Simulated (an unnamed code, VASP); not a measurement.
## Two plane-wave programs on KBr

The input INCAR:

```
PREC = Accurate ; ENCUT = 500
EDIFF = 1E-6 ; ISMEAR = 0
SIGMA = 0.1 ; LREAL = F
LASPH = T ; NELM = 120
ALGO = Normal ; ISIF = 2
LWAVE = F ; LCHARG = F
GGA = PS ; NBANDS = 15
GGA_COMPAT = F
```

KPOINTS

```
regular mesh
0
Gamma
  6 6 6
```

The input POSCAR:

```
KBr
1.0
    0.0000000000      3.3892460799      3.3892460799
    3.3892460799      0.0000000000      3.3892460799
    3.3892460799      3.3892460799      0.0000000000
K Br
1 1
Direct
    0.0000000000      0.0000000000      0.0000000000
    0.5000000000      0.5000000000      0.5000000000
```

Input for the unnamed code:

```yaml
crystal:
  lattice:
    - [0.0, 3.3892460799, 3.3892460799]
    - [3.3892460799, 0.0, 3.3892460799]
    - [3.3892460799, 3.3892460799, 0.0]
  atoms:
    - { symbol: K, position: [0.0, 0.0, 0.0] }
    - { symbol: Br, position: [0.5, 0.5, 0.5] }
basis:
  ecutwfc: 420
kpoints:
  mp_grid: { grid: [6, 6, 6] }
hamiltonian:
  xc: pbesol
scf:
  occupations: { method: gaussian, width: 0.1 }
output:
  forces: true
  stress: true
  eigenvalues: true
```

Alike in both runs: task single point; functional PBEsol; k mesh 6 × 6 × 6; occupations gaussian, width 0.1 eV; no spin polarisation.

```csv
,VASP,unnamed code
version,VASP 6.6.1,unnamed code
potentials or method,"VASP PAW PBE potentials, release 64 (K_sv, Br)","scalar-relativistic, plane waves, PAW"
plane-wave cutoff (eV),500,420
valence electrons in the cell,16,16
```

|  | VASP | unnamed code | unnamed code less VASP |
| --- | --- | --- | --- |
| gap on the k mesh at the Fermi level (eV) | 4.10 | 4.10 | +0.003 |
| least direct gap on the mesh (eV) | 4.10 | 4.10 | +0.003 |
| pressure (GPa) | -1.2 | -1.2 | -0.02 |

VASP's potentials were made for PBE, not for PBEsol.
